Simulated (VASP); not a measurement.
# Cu2O (Pn-3m) in VASP: single point with r2SCAN+D4

Aim: the single point of Cu2O with r2SCAN+D4.

Program: VASP 6.6.1. These are calculated values, not measurements. Logs are shortened: lines on timing, memory, paths and dates and some standing lists are left out, and cuts for length are marked.

## 1. The cell of the first run

It takes space group Pn-3m (No. 224, cubic). Conventional cell: a = 4.344 Å, b = 4.344 Å, c = 4.344 Å, α = 90.00°, β = 90.00°, γ = 90.00°. Within 2.5 Å of Cu (site symmetry -3m) lie 2 O at 1.88 Å. O (site symmetry -43m) has 4 Cu at 1.88 Å within 2.5 Å.

## 2. Single point, r2SCAN+D4

File POSCAR:

```
Cu2O
1.0
    4.3435506235      0.0000000000      0.0000000000
    0.0000000000      4.3435506235      0.0000000000
    0.0000000000      0.0000000000      4.3435506235
Cu O
4 2
Direct
    0.7500000000      0.2500000000      0.7500000000
    0.7500000000      0.7500000000      0.2500000000
    0.2500000000      0.7500000000      0.7500000000
    0.2500000000      0.2500000000      0.2500000000
    0.5000000000      0.5000000000      0.5000000000
    0.0000000000      0.0000000000      0.0000000000
```

File INCAR.step1:

```
PREC = Accurate
ENCUT = 900
ISMEAR = -1
SIGMA = 0.05
LREAL = F
LASPH = T
NELM = 120
NBANDS = 53
GGA = PE
ALGO = Normal
EDIFF = 1E-5
LWAVE = T
LCHARG = F
GGA_COMPAT = F
```

File INCAR.step2:

```
PREC = Accurate
ENCUT = 900
EDIFF = 1E-6
ISMEAR = -1
SIGMA = 0.05
LREAL = F
LASPH = T
NELM = 120
ALGO = Normal
ISIF = 2
LWAVE = F
LCHARG = F
METAGGA = R2SCAN
LMIXTAU = T
IVDW = 13
VDW_S6 = 1.0
VDW_S8 = 0.6018749
VDW_A1 = 0.51559235
VDW_A2 = 5.77342911
NBANDS = 53
ISTART = 1
GGA_COMPAT = F
```

File KPOINTS:

```
regular mesh
0
Gamma
  6 6 6
```

Potentials or basis: VASP PAW PBE potentials, release 64 (Cu_sv_GW, O).

Launch:

```console
$ cat potpaw_PBE.64/Cu_sv_GW/POTCAR potpaw_PBE.64/O/POTCAR > POTCAR
$ cp INCAR.step1 INCAR
$ mpirun -np 1 vasp_std > vasp.out
$ cp INCAR.step2 INCAR
$ mpirun -np 1 vasp_std > vasp.out
```

OUTCAR:

```text
PREC = Accurate
   ENCUT = 900
   EDIFF = 1E-6
   ISMEAR = -1
   LREAL = F
   LASPH = T
   NELM = 120
   ISIF = 2
   METAGGA = R2SCAN
   IVDW = 13
   ISTART = 1

 ion  position               nearest neighbor table
   1  0.750  0.250  0.750-   5 1.88   6 1.88
   2  0.750  0.750  0.250-   5 1.88   6 1.88
   3  0.250  0.750  0.750-   5 1.88   6 1.88
   4  0.250  0.250  0.250-   5 1.88   6 1.88
   5  0.500  0.500  0.500-   1 1.88   2 1.88   3 1.88   4 1.88
   6  0.000  0.000  0.000-   1 1.88   2 1.88   3 1.88   4 1.88

  LATTYP: Found a simple cubic cell.
 ALAT       =     4.3435506235

  Lattice vectors:

 A1 = (   4.3435506235,   0.0000000000,   0.0000000000)
 A2 = (   0.0000000000,   4.3435506235,   0.0000000000)
 A3 = (   0.0000000000,   0.0000000000,   4.3435506235)

Analysis of symmetry for initial positions (statically):
=====================================================================
 Subroutine PRICEL returns:
 Original cell was already a primitive cell.

 Routine SETGRP: Setting up the symmetry group for a
 simple cubic supercell.

 Subroutine GETGRP returns: Found 48 space group operations
 (whereof 24 operations were pure point group operations)
 out of a pool of 48 trial point group operations.

The static configuration has the point symmetry T_d .
 The point group associated with its full space group is O_h .

Analysis of symmetry for dynamics (positions and initial velocities):
=====================================================================
 Subroutine PRICEL returns:
 Original cell was already a primitive cell.

 Routine SETGRP: Setting up the symmetry group for a
 simple cubic supercell.

 Subroutine GETGRP returns: Found 48 space group operations
 (whereof 24 operations were pure point group operations)
 out of a pool of 48 trial point group operations.

The dynamic configuration has the point symmetry T_d .
 The point group associated with its full space group is O_h .

 Subroutine INISYM returns: Found 48 space group operations
 (whereof 24 operations are pure point group operations),
 and found     1 'primitive' translations

----------------------------------------------------------------------------------------

                                     Primitive cell

  volume of cell :      81.9473

  direct lattice vectors                    reciprocal lattice vectors
     4.343550623  0.000000000  0.000000000     0.230226395  0.000000000  0.000000000
     0.000000000  4.343550623  0.000000000     0.000000000  0.230226395  0.000000000
     0.000000000  0.000000000  4.343550623     0.000000000  0.000000000  0.230226395

  length of vectors
     4.343550623  4.343550623  4.343550623     0.230226395  0.230226395  0.230226395

  position of ions in fractional coordinates (direct lattice)
     0.750000000  0.250000000  0.750000000
     0.750000000  0.750000000  0.250000000
     0.250000000  0.750000000  0.750000000
     0.250000000  0.250000000  0.250000000
     0.500000000  0.500000000  0.500000000
     0.000000000  0.000000000  0.000000000

  ion indices of the primitive-cell ions
   primitive index   ion index
                 1           1
                 2           2
                 3           3
                 4           4
                 5           5
                 6           6

----------------------------------------------------------------------------------------

 KPOINTS: regular mesh

Automatic generation of k-mesh.
 Grid dimensions read from file:
 generate k-points for:    6    6    6

 Generating k-lattice:

  Cartesian coordinates                     Fractional coordinates (reciprocal lattice)
     0.038371066  0.000000000  0.000000000     0.166666667  0.000000000  0.000000000
     0.000000000  0.038371066  0.000000000     0.000000000  0.166666667  0.000000000
     0.000000000  0.000000000  0.038371066     0.000000000  0.000000000  0.166666667

  Length of vectors
     0.038371066  0.038371066  0.038371066

  Shift w.r.t. Gamma in fractional coordinates (k-lattice)
     0.000000000  0.000000000  0.000000000

 Subroutine IBZKPT returns following result:
 ===========================================

 Found     20 irreducible k-points:

 Following reciprocal coordinates:
            Coordinates               Weight
  0.000000  0.000000  0.000000      1.000000
  0.166667  0.000000  0.000000      6.000000
  0.333333  0.000000  0.000000      6.000000
  0.500000  0.000000  0.000000      3.000000
  0.166667  0.166667  0.000000     12.000000
  0.333333  0.166667  0.000000     24.000000
[... 12 lines left out ...]
  0.500000  0.500000  0.333333      6.000000
  0.500000  0.500000  0.500000      1.000000
   k-points           NKPTS =     20   k-points in BZ     NKDIM =     20   number of bands    NBANDS=     53
   number of dos      NEDOS =    301   number of ions     NIONS =      6
   total plane-waves  NPLWV =  74088
   dimension x,y,z NGX =    42 NGY =   42 NGZ =   42
   dimension x,y,z NGXF=    84 NGYF=   84 NGZF=   84
   ions per type =               4   2
   NGX,Y,Z   is equivalent  to a cutoff of  16.08, 16.08, 16.08 a.u.
   NGXF,Y,Z  is equivalent  to a cutoff of  32.15, 32.15, 32.15 a.u.
 SYSTEM =  unknown system
   PREC   = accura    normal or accurate (medium, high low for compatibility)
   ISTART =      1    job   : 0-new  1-cont  2-samecut
   ICHARG =      0    charge: 1-file 2-atom 10-const
   ISPIN  =      1    spin polarized calculation?
   LNONCOLLINEAR =      F non collinear calculations
   LSORBIT =      F    spin-orbit coupling
   LASPH  =      T    aspherical Exc in radial PAW
   ENCUT  =  900.0 eV  66.15 Ry    8.13 a.u.  10.62 10.62 10.62*2*pi/ulx,y,z
   NELM   =    120;   NELMIN=  2; NELMDL=  0     # of ELM steps
   EDIFF  = 0.1E-05   stopping-criterion for ELM
   LREAL  =      F    real-space projection
   EDIFFG = 0.1E-04   stopping-criterion for IOM
   NSW    =      0    number of steps for IOM
   IBRION =     -1    ionic relax: 0-MD 1-quasi-New 2-CG
   NFREE  =      0    steps in history (QN), initial steepest desc. (CG)
   ISIF   =      2    stress and relaxation
   ISYM   =      2    0-nonsym 1-usesym 2-fastsym
   POTIM  = 0.5000    time-step for ionic-motion
   TEBEG  =    0.0;   TEEND  =   0.0 temperature during run
   PSTRESS=    0.0 pullay stress
   NELECT =      88.0000    total number of electrons
   NUPDOWN=      -1.0000    fix difference up-down
   EMIN   =  10.00;   EMAX   =-10.00  energy-range for DOS
   EFERMI =   0.00;   METHOD = LEGACY
   ISMEAR =    -1;   SIGMA  =   0.05  broadening in eV -4-tet -1-fermi 0-gaus
   EFERMI_NEDOS =   21; number of points for ismear=-14 and -15
   IALGO  =     38    algorithm
   IMIX   =      4    mixing-type and parameters
     AMIX     =   0.40;   BMIX     =  1.00
     AMIX_MAG =   1.60;   BMIX_MAG =  1.00
  volume/ion in A,a.u.               =      13.66        92.17
  Fermi-wavevector in a.u.,A,eV,Ry     =   1.676451  3.168033 38.239005  2.810488
  Thomas-Fermi vector in A             =   2.760891
   LORBIT       =      0    0 simple, 1 ext, 2 COOP (PROOUT), +10 PAW based schemes
   METAGGA = R2SCAN    functional components
   LHFCALC =     F    Hartree Fock is set to
   AEXX    =    0.0000 exact exchange contribution
   IVDW    =    13    specifies the selected vdW correction
   LEPSILON=     F    determine dielectric tensor
   LRPA    =     F    only Hartree local field effects (RPA)
 non-spin polarized calculation
  energy-cutoff  :      900.00
  volume of cell :       81.95
 maximum number of plane-waves:      5058
   NGX = 21   NGY = 21   NGZ = 21

 number of electron      88.0000059 magnetization

 Free energy of the ion-electron system (eV)
  ---------------------------------------------------
  ext. energy  EPLUGINS =         0.00000000
  ---------------------------------------------------
  free energy    TOTEN  =       -58.44567169 eV

  energy without entropy =      -58.44563806  energy(sigma->0) =      -58.44565487

 E-fermi :   4.3376     XC(G=0): -11.7029

 val. band max:        3.9615869977   @ k =   0.0000   0.0000   0.0000
 cond. band min:       4.6109093476   @ k =   0.0000   0.0000   0.0000
 fundamental gap:      0.6493223499
 Fermi energy:         4.3376372035

 k-point     1 :       0.0000    0.0000    0.0000
  band No.  band energies     occupation
      1    -111.7336      2.00000
      2    -111.7326      2.00000
      3    -111.7326      2.00000
      4    -111.7326      2.00000
      5     -67.7059      2.00000
      6     -67.6952      2.00000
[... 45 lines left out ...]
     52      13.4521      0.00000
     53      13.4528      0.00000

 k-point     2 :       0.1667    0.0000    0.0000
  band No.  band energies     occupation
      1    -111.7336      2.00000
      2    -111.7327      2.00000
      3    -111.7326      2.00000
      4    -111.7326      2.00000
      5     -67.7053      2.00000
      6     -67.6960      2.00000
[... 45 lines left out ...]
     52      12.8969      0.00000
     53      12.8969      0.00000

 k-point     3 :       0.3333    0.0000    0.0000
  band No.  band energies     occupation
      1    -111.7334      2.00000
      2    -111.7329      2.00000
      3    -111.7326      2.00000
      4    -111.7326      2.00000
      5     -67.7033      2.00000
      6     -67.6979      2.00000
[... 45 lines left out ...]
     52      12.1717      0.00000
     53      12.1717      0.00000
[... 841 lines left out ...]
 k-point    19 :       0.5000    0.5000    0.3333
  band No.  band energies     occupation
      1    -111.7329      2.00000
      2    -111.7328      2.00000
      3    -111.7328      2.00000
      4    -111.7328      2.00000
      5     -67.7056      2.00000
      6     -67.6959      2.00000
[... 45 lines left out ...]
     52      12.3174      0.00000
     53      17.1641      0.00000

 k-point    20 :       0.5000    0.5000    0.5000
  band No.  band energies     occupation
      1    -111.7329      2.00000
      2    -111.7328      2.00000
      3    -111.7328      2.00000
      4    -111.7328      2.00000
      5     -67.7063      2.00000
      6     -67.6952      2.00000
[... 45 lines left out ...]
     52      11.6046      0.00000
     53      18.0546      0.00000

------------------------ aborting loop because EDIFF is reached ----------------------------------------

  DFT-D4 for vdW energy calculation

  Edisp (eV):   -0.70245

  FORCE on cell =-STRESS in cart. coord.  units (eV):
  Direction    XX          YY          ZZ          XY          YZ          ZX
  --------------------------------------------------------------------------------------
  -------------------------------------------------------------------------------------
  Total      -4.38047    -4.38047    -4.38047    -0.00000    -0.00000     0.00000
  in kB     -85.64385   -85.64385   -85.64385    -0.00000    -0.00000     0.00000
  external pressure =      -85.64 kB  Pullay stress =        0.00 kB

 VOLUME and BASIS-vectors are now :
 -----------------------------------------------------------------------------
  energy-cutoff  :      900.00
  volume of cell :       81.95
      direct lattice vectors                 reciprocal lattice vectors
     4.343550623  0.000000000  0.000000000     0.230226395  0.000000000  0.000000000
     0.000000000  4.343550623  0.000000000     0.000000000  0.230226395  0.000000000
     0.000000000  0.000000000  4.343550623     0.000000000  0.000000000  0.230226395

 POSITION                                       TOTAL-FORCE (eV/Angst)
 -----------------------------------------------------------------------------------
      3.25766      1.08589      3.25766        -0.000000      0.000000      0.000000
      3.25766      3.25766      1.08589         0.000000     -0.000000     -0.000000
      1.08589      3.25766      3.25766         0.000000     -0.000000      0.000000
      1.08589      1.08589      1.08589        -0.000000      0.000000     -0.000000
      2.17178      2.17178      2.17178         0.000000     -0.000000     -0.000000
      0.00000      0.00000      0.00000         0.000000     -0.000000     -0.000000
 -----------------------------------------------------------------------------------
    total drift:                                0.000000      0.000000     -0.000000

  FREE ENERGIE OF THE ION-ELECTRON SYSTEM (eV)
  ---------------------------------------------------
  free  energy   TOTEN  =       -59.1481200119 eV

  energy  without entropy=      -59.1480863864  energy(sigma->0) =      -59.14810320
```

It took 11 min on 1 thread of Intel Xeon Platinum 8375C at 2.90GHz (Ice Lake), shared host; peak memory 0.39 GiB.

What came out:

```yaml
Free_energy: -59.1481 eV
Pressure: -8.6 GPa
Band_gap_on_the_k_mesh: 0.65 eV
Dispersion_energy_per_atom: -0.117 eV
```

Levels at points of the mesh, in eV from the valence-band top:
| k point | band 42 | band 43 | band 44 | band 45 | band 46 | band 47 |
| --- | --- | --- | --- | --- | --- | --- |
| (0.00, 0.00, 0.00) | 0.00 | 0.00 | 0.00 | 0.65 | 1.65 | 1.65 |
| (0.50, 0.00, 0.00) | -1.18 | -0.34 | -0.34 | 2.38 | 2.38 | 4.51 |
| (0.50, 0.50, 0.00) | -1.20 | -0.60 | -0.60 | 2.15 | 2.15 | 4.02 |
| (0.50, 0.50, 0.50) | -0.55 | -0.55 | -0.55 | 2.78 | 2.78 | 2.78 |

Caveat: the cell stands under tension; semilocal functionals underestimate gaps, and a narrow one can read as zero; the PAW data sets were made with another functional, which shifts forces and pressure a little. A k mesh can miss the band edges.
